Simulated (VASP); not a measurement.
# Mg3Si4P7 (a cell with a defect) in VASP: further runs

The runs below take Mg3Si4P7 (a cell with a defect) through single point, with PBEsol.

All numbers are computed with VASP 6.6.1; they aren't measurements. Logs are shortened: lines on timing, memory, paths and dates and some standing lists are left out, and cuts for length are marked.

## 1. The cell of the first run

The cell holds a defect, 14 atoms: a = 5.733 Å, b = 5.733 Å, c = 10.082 Å, α = 90.00°, β = 90.00°, γ = 90.00°.

## 2. Single point, PBEsol

Contents of INCAR:

```
PREC     = Accurate       # precision mode
ENCUT    = 520            # plane-wave cutoff, eV
EDIFF    = 1E-6           # SCF threshold, eV
ISMEAR   = -1             # smearing method
SIGMA    = 0.05           # smearing width, eV
LREAL    = False          # projectors in reciprocal space
LASPH    = True           # aspherical terms in the spheres
NELM     = 120            # most SCF steps
ALGO     = Normal         # electronic algorithm
ISIF     = 2              # what is computed and relaxed
LWAVE    = False          # write WAVECAR
LCHARG   = False          # write CHGCAR
GGA      = PS             # functional
NBANDS   = 42             # bands
NELECT   = 58.0         
GGA_COMPAT= False
```

Contents of KPOINTS:

```
Automatic mesh
0
Gamma
  2 2 2
  0.5 0.5 0.5
```

Contents of POSCAR:

```
Mg3Si4P7
1.0
    5.7329520000     -0.0000350000     -0.0000070000
   -0.0000350000      5.7329520000     -0.0000070000
   -0.0000120000     -0.0000120000     10.0822180000
Mg Si P
3 4 7
Direct
    0.9737090000      0.0126270000      0.0010280000
    0.0091040000      0.5280330000      0.2579450000
    0.4971640000      0.9945820000      0.7401160000
    0.0026700000      0.9949380000      0.4894050000
    0.4849490000      0.9795690000      0.2494680000
    0.4859190000      0.4791400000      0.9930220000
    0.0102270000      0.4977850000      0.7527720000
    0.2858080000      0.2503480000      0.1323130000
    0.7081550000      0.7545660000      0.1181320000
    0.7550350000      0.2121960000      0.3690520000
    0.2440400000      0.8065410000      0.3735420000
    0.2531700000      0.6991260000      0.8709040000
    0.8022210000      0.7644170000      0.6322460000
    0.7479160000      0.3141630000      0.8810550000
```

Potentials or basis: VASP PAW PBE potentials, release 64 (Mg, Si, P).

The run is started by

```sh
> cat potpaw_PBE.64/Mg/POTCAR potpaw_PBE.64/Si/POTCAR potpaw_PBE.64/P/POTCAR > POTCAR
> mpirun -np 1 vasp_std > vasp.out
```

OUTCAR:

```text
PREC = Accurate
   ENCUT = 520
   EDIFF = 1E-6
   ISMEAR = -1
   LREAL = False
   LASPH = True
   NELM = 120
   ISIF = 2
   GGA = PS
   NELECT = 58.0

 ion  position               nearest neighbor table
   1  0.974  0.013  0.001-   9 2.43  14 2.48   8 2.61  12 2.74
   2  0.009  0.528  0.258-  11 2.39   9 2.58  10 2.58   8 2.58
   3  0.497  0.995  0.740-  13 2.45  12 2.56  14 2.73
   4  0.003  0.995  0.489-  11 2.11  10 2.24  13 2.27
   5  0.485  0.980  0.249-  11 2.11   9 2.25   8 2.26  10 2.37
   6  0.486  0.479  0.993-  14 2.10  12 2.21   8 2.24   9 2.39
   7  0.010  0.498  0.753-  12 2.17  14 2.25  13 2.29
   8  0.286  0.250  0.132-   6 2.24   5 2.26   2 2.58   1 2.61
   9  0.708  0.755  0.118-   5 2.25   6 2.39   1 2.43   2 2.58
  10  0.755  0.212  0.369-   4 2.24   5 2.37   2 2.58
  11  0.244  0.807  0.374-   4 2.11   5 2.11   2 2.39
  12  0.253  0.699  0.871-   7 2.17   6 2.21   3 2.56   1 2.74
  13  0.802  0.764  0.632-   4 2.27   7 2.29   3 2.45
  14  0.748  0.314  0.881-   6 2.10   7 2.25   1 2.48   3 2.73

  LATTYP: Found a base centered orthorhombic cell.
 ALAT       =     8.1075689734
 B/A-ratio  =     1.0000122102
 C/A-ratio  =     1.2435562415

  Lattice vectors:

 A1 = (  -5.7329520000,   0.0000350000,   0.0000070000)
 A2 = (   0.0000350000,  -5.7329520000,   0.0000070000)
 A3 = (  -0.0000120000,  -0.0000120000,  10.0822180000)

Analysis of symmetry for initial positions (statically):
=====================================================================
 Subroutine PRICEL returns:
 Original cell was already a primitive cell.

 Routine SETGRP: Setting up the symmetry group for a
 base centered orthorhombic supercell.

 Subroutine GETGRP returns: Found  1 space group operations
 (whereof  1 operations were pure point group operations)
 out of a pool of  8 trial point group operations.

The static configuration has the point symmetry C_1 .

Analysis of symmetry for dynamics (positions and initial velocities):
=====================================================================
 Subroutine PRICEL returns:
 Original cell was already a primitive cell.

 Routine SETGRP: Setting up the symmetry group for a
 base centered orthorhombic supercell.

 Subroutine GETGRP returns: Found  1 space group operations
 (whereof  1 operations were pure point group operations)
 out of a pool of  8 trial point group operations.

The dynamic configuration has the point symmetry C_1 .

 Subroutine INISYM returns: Found  1 space group operations
 (whereof  1 operations are pure point group operations),
 and found     1 'primitive' translations

----------------------------------------------------------------------------------------

                                     Primitive cell

  volume of cell :     331.3696

  direct lattice vectors                    reciprocal lattice vectors
     5.732952000 -0.000035000 -0.000007000     0.174430206  0.000001065  0.000000208
    -0.000035000  5.732952000 -0.000007000     0.000001065  0.174430206  0.000000208
    -0.000012000 -0.000012000 10.082218000     0.000000121  0.000000121  0.099184525

  length of vectors
     5.732952000  5.732952000 10.082218000     0.174430206  0.174430206  0.099184525

  position of ions in fractional coordinates (direct lattice)
     0.973709000  0.012627000  0.001028000
     0.009104000  0.528033000  0.257945000
     0.497164000  0.994582000  0.740116000
     0.002670000  0.994938000  0.489405000
     0.484949000  0.979569000  0.249468000
     0.485919000  0.479140000  0.993022000
     0.010227000  0.497785000  0.752772000
     0.285808000  0.250348000  0.132313000
     0.708155000  0.754566000  0.118132000
     0.755035000  0.212196000  0.369052000
     0.244040000  0.806541000  0.373542000
     0.253170000  0.699126000  0.870904000
     0.802221000  0.764417000  0.632246000
     0.747916000  0.314163000  0.881055000

  ion indices of the primitive-cell ions
   primitive index   ion index
                 1           1
                 2           2
                 3           3
                 4           4
                 5           5
                 6           6
                 7           7
                 8           8
                 9           9
                10          10
                11          11
                12          12
                13          13
                14          14

----------------------------------------------------------------------------------------

 KPOINTS: Automatic mesh

Automatic generation of k-mesh.
 Grid dimensions read from file:
 generate k-points for:    2    2    2

 Generating k-lattice:

  Cartesian coordinates                     Fractional coordinates (reciprocal lattice)
     0.087215103  0.000000532  0.000000104     0.500000000  0.000000000  0.000000000
     0.000000532  0.087215103  0.000000104     0.000000000  0.500000000  0.000000000
     0.000000061  0.000000061  0.049592262    -0.000000000 -0.000000000  0.500000000

  Length of vectors
     0.087215103  0.087215103  0.049592262

  Shift w.r.t. Gamma in fractional coordinates (k-lattice)
     0.500000000  0.500000000  0.500000000

 Subroutine IBZKPT returns following result:
 ===========================================

 Found      4 irreducible k-points:

 Following reciprocal coordinates:
            Coordinates               Weight
  0.250000  0.250000  0.250000      2.000000
 -0.250000 -0.250000  0.250000      2.000000
 -0.250000  0.250000  0.250000      2.000000
  0.250000 -0.250000  0.250000      2.000000
   k-points           NKPTS =      4   k-points in BZ     NKDIM =      4   number of bands    NBANDS=     42
   number of dos      NEDOS =    301   number of ions     NIONS =     14
   total plane-waves  NPLWV = 184320
   dimension x,y,z NGX =    48 NGY =   48 NGZ =   80
   dimension x,y,z NGXF=    96 NGYF=   96 NGZF=  160
   ions per type =               3   4   7
   NGX,Y,Z   is equivalent  to a cutoff of  13.92, 13.92, 13.19 a.u.
   NGXF,Y,Z  is equivalent  to a cutoff of  27.84, 27.84, 26.38 a.u.
 SYSTEM =  unknown system
   PREC   = accura    normal or accurate (medium, high low for compatibility)
   ISTART =      0    job   : 0-new  1-cont  2-samecut
   ICHARG =      2    charge: 1-file 2-atom 10-const
   ISPIN  =      1    spin polarized calculation?
   LNONCOLLINEAR =      F non collinear calculations
   LSORBIT =      F    spin-orbit coupling
   LASPH  =      T    aspherical Exc in radial PAW
   ENCUT  =  520.0 eV  38.22 Ry    6.18 a.u.  10.66 10.66 18.75*2*pi/ulx,y,z
   NELM   =    120;   NELMIN=  2; NELMDL= -5     # of ELM steps
   EDIFF  = 0.1E-05   stopping-criterion for ELM
   LREAL  =      F    real-space projection
   EDIFFG = 0.1E-04   stopping-criterion for IOM
   NSW    =      0    number of steps for IOM
   IBRION =     -1    ionic relax: 0-MD 1-quasi-New 2-CG
   NFREE  =      0    steps in history (QN), initial steepest desc. (CG)
   ISIF   =      2    stress and relaxation
   ISYM   =      2    0-nonsym 1-usesym 2-fastsym
   POTIM  = 0.5000    time-step for ionic-motion
   TEBEG  =    0.0;   TEEND  =   0.0 temperature during run
   PSTRESS=    0.0 pullay stress
   NELECT =      58.0000    total number of electrons
   NUPDOWN=      -1.0000    fix difference up-down
   EMIN   =  10.00;   EMAX   =-10.00  energy-range for DOS
   EFERMI =   0.00;   METHOD = LEGACY
   ISMEAR =    -1;   SIGMA  =   0.05  broadening in eV -4-tet -1-fermi 0-gaus
   EFERMI_NEDOS =   21; number of points for ismear=-14 and -15
   IALGO  =     38    algorithm
   IMIX   =      4    mixing-type and parameters
     AMIX     =   0.40;   BMIX     =  1.00
     AMIX_MAG =   1.60;   BMIX_MAG =  1.00
  volume/ion in A,a.u.               =      23.67       159.73
  Fermi-wavevector in a.u.,A,eV,Ry     =   0.915756  1.730529 11.409977  0.838610
  Thomas-Fermi vector in A             =   2.040534
   LORBIT       =      0    0 simple, 1 ext, 2 COOP (PROOUT), +10 PAW based schemes
   GGA     = PS    functional components
   LHFCALC =     F    Hartree Fock is set to
   AEXX    =    0.0000 exact exchange contribution
   IVDW    =     0    specifies the selected vdW correction
   LEPSILON=     F    determine dielectric tensor
   LRPA    =     F    only Hartree local field effects (RPA)
 non-spin polarized calculation
  energy-cutoff  :      520.00
  volume of cell :      331.37
 maximum number of plane-waves:      8918
 NGX is ok and might be reduce to    42
   NGX = 21   NGY = 21   NGZ = 37

 number of electron      57.9999998 magnetization

 Free energy of the ion-electron system (eV)
  ---------------------------------------------------
  ext. energy  EPLUGINS =         0.00000000
  ---------------------------------------------------
  free energy    TOTEN  =       -65.54380625 eV

  energy without entropy =      -65.54296667  energy(sigma->0) =      -65.54338646

 E-fermi :   3.7173     XC(G=0):  -8.7269

 val. band max:        3.3737258139   @ k =   0.2500  -0.2500   0.2500
 cond. band min:       4.0504617458   @ k =   0.2500   0.2500   0.2500
 fundamental gap:      0.6767359319
 Fermi energy:         3.7173147408

 k-point     1 :       0.2500    0.2500    0.2500
  band No.  band energies     occupation
      1      -9.1122      2.00000
      2      -8.5172      2.00000
      3      -7.9652      2.00000
      4      -7.2971      2.00000
      5      -6.8878      2.00000
      6      -6.6424      2.00000
[... 33 lines left out ...]
     40       7.4187      0.00000
     41       7.5870      0.00000

 k-point     2 :      -0.2500   -0.2500    0.2500
  band No.  band energies     occupation
      1      -9.0745      2.00000
      2      -8.6587      2.00000
      3      -7.6619      2.00000
      4      -7.4498      2.00000
      5      -6.9241      2.00000
      6      -6.7618      2.00000
[... 33 lines left out ...]
     40       7.2761      0.00000
     41       7.5353      0.00000

 k-point     3 :      -0.2500    0.2500    0.2500
  band No.  band energies     occupation
      1      -9.1015      2.00000
      2      -8.5663      2.00000
      3      -7.8778      2.00000
      4      -7.3595      2.00000
      5      -6.9065      2.00000
      6      -6.6941      2.00000
[... 33 lines left out ...]
     40       7.3070      0.00000
     41       7.6080      0.00000

 k-point     4 :       0.2500   -0.2500    0.2500
  band No.  band energies     occupation
      1      -9.0873      2.00000
      2      -8.6154      2.00000
      3      -7.8020      2.00000
      4      -7.3838      2.00000
      5      -6.9025      2.00000
      6      -6.6479      2.00000
[... 33 lines left out ...]
     40       7.3592      0.00000
     41       7.5584      0.00000
 [bands above 41 left out]

------------------------ aborting loop because EDIFF is reached ----------------------------------------

  FORCE on cell =-STRESS in cart. coord.  units (eV):
  Direction    XX          YY          ZZ          XY          YZ          ZX
  --------------------------------------------------------------------------------------
  -------------------------------------------------------------------------------------
  Total        8.0027259      7.9496714      4.2678262     -1.8851811      0.9359309     -3.8521419
  in kB       38.6933053     38.4367859     20.6350064     -9.1148800      4.5252407    -18.6251665
  external PRESSURE =      32.5883659 kB  Pullay stress =       0.0000000 kB

 VOLUME and BASIS-vectors are now :
 -----------------------------------------------------------------------------
  energy-cutoff  :      520.00
  volume of cell :      331.37
      direct lattice vectors                 reciprocal lattice vectors
     5.732952000 -0.000035000 -0.000007000     0.174430206  0.000001065  0.000000208
    -0.000035000  5.732952000 -0.000007000     0.000001065  0.174430206  0.000000208
    -0.000012000 -0.000012000 10.082218000     0.000000121  0.000000121  0.099184525

 POSITION                                       TOTAL-FORCE (eV/Angst)
 -----------------------------------------------------------------------------------
      5.58223      0.07236      0.01036         0.830259     -0.061407     -0.121214
      0.05217      3.02718      2.60065        -0.700375     -0.815358     -0.249236
      2.85017      5.70186      7.46200        -0.039409      0.475618      0.223454
      0.01527      5.70393      4.93428        -1.724133      0.614820      0.802223
      2.78015      5.61580      2.51518         1.787688      1.484913     -0.306604
      2.78572      2.74686     10.01186        -0.130679      1.482414      1.688102
      0.05860      2.85377      7.58961        -0.531177     -0.557589     -1.317774
      1.63851      1.43522      1.33400        -0.301651      0.068262     -0.416286
      4.05979      4.32586      1.19102        -1.093231     -0.970992      0.026659
      4.32857      1.21648      3.72086        -0.537031     -0.105470      0.449662
      1.39904      4.62385      3.76612         1.074498     -1.482946      0.811527
      1.45138      4.00804      8.78064        -0.029717      1.373634      0.690044
      4.59906      4.38233      6.37443         0.830860     -0.069790     -0.778829
      4.28774      1.80104      8.88298         0.564099     -1.436110     -1.501728
 -----------------------------------------------------------------------------------
    total drift:                               -0.000147      0.000269      0.000049

  FREE ENERGIE OF THE ION-ELECTRON SYSTEM (eV)
  ---------------------------------------------------
  free  energy   TOTEN  =       -65.5438062506 eV

  energy  without entropy=      -65.5429666721  energy(sigma->0) =      -65.54338646
```

It took 1.9 min on 1 thread of Intel Xeon 8481C, shared host; peak memory 0.45 GiB.

What came out:

- Free energy: -65.5438 eV
- Largest force: 2.344 eV/Å

Forces in eV/Å, atoms in the order of the input:
```
Mg   0.830 -0.061 -0.121
Mg  -0.700 -0.815 -0.249
Mg  -0.039  0.476  0.223
Si  -1.724  0.615  0.802
Si   1.788  1.485 -0.307
Si  -0.131  1.482  1.688
Si  -0.531 -0.558 -1.318
P   -0.302  0.068 -0.416
P   -1.093 -0.971  0.027
P   -0.537 -0.105  0.450
P    1.074 -1.483  0.812
P   -0.030  1.374  0.690
P    0.831 -0.070 -0.779
P    0.564 -1.436 -1.502
```

Caveat: the k points lie up to 0.55 Å⁻¹ apart; the cell carries a net charge on a neutralising background, which shifts energy and pressure; the cell is charged against a uniform background, so pressure and absolute levels hang on convention; the PAW data sets were made with another functional, which shifts forces and pressure a little.

## 3. Single point, PBEsol

Contents of INCAR:

```
  ALGO = Normal
  EDIFF = 1E-6
  ENCUT = 520
  GGA = PS
  GGA_COMPAT = False
  ISIF = 2
  ISMEAR = -1
  LASPH = True
  LCHARG = False
  LREAL = False
  LWAVE = False
  NBANDS = 42
  NELECT = 58.0
  NELM = 120
  PREC = Accurate
  SIGMA = 0.05
```

Contents of KPOINTS:

```
Automatic mesh
0
Gamma
  1 1 1
  0.5 0.5 0.5
```

POSCAR is that of step 2.

Potentials or basis: VASP PAW PBE potentials, release 64 (Mg, Si, P).

The run is started by

```sh
> cat potpaw_PBE.64/Mg/POTCAR potpaw_PBE.64/Si/POTCAR potpaw_PBE.64/P/POTCAR > POTCAR
> mpirun -np 1 vasp_std > vasp.out
```

It took 48 s on 1 thread of Intel Xeon 8481C, shared host; peak memory 0.44 GiB.

It converged, with:

| Quantity | Value |
| --- | --- |
| Free energy | -62.0755 eV |
| Largest force | 2.653 eV/Å |

Forces in eV/Å, atoms in the order of the input:
```
Mg   0.889 -0.047  0.027
Mg  -0.711 -0.838 -0.258
Mg  -0.081  0.567  0.189
Si  -1.738  0.328  0.203
Si   1.880  1.849 -0.283
Si  -0.136  1.685  1.503
Si  -0.071 -0.679 -0.927
P   -0.313 -0.025 -0.298
P   -1.193 -1.051  0.165
P   -0.293 -0.328 -0.066
P    0.714 -1.126  1.068
P   -0.151  1.045  0.977
P    0.093 -0.158 -1.067
P    1.110 -1.221 -1.232
```

Levels at points of the mesh, in eV from the Fermi level:
```csv
k point,band 26,band 27,band 28,band 29,band 30,band 31,band 32,band 33
"(0.50, 0.50, 0.50)",-1.36,-1.26,-0.44,-0.19,0.19,1.48,1.78,1.94
```

Caveat: the k points lie up to 1.10 Å⁻¹ apart, too coarse for converged energies, forces and pressures; the cell carries a net charge on a neutralising background, which shifts energy and pressure; the cell is charged against a uniform background, so pressure and absolute levels hang on convention; the PAW data sets were made with another functional, which shifts forces and pressure a little.
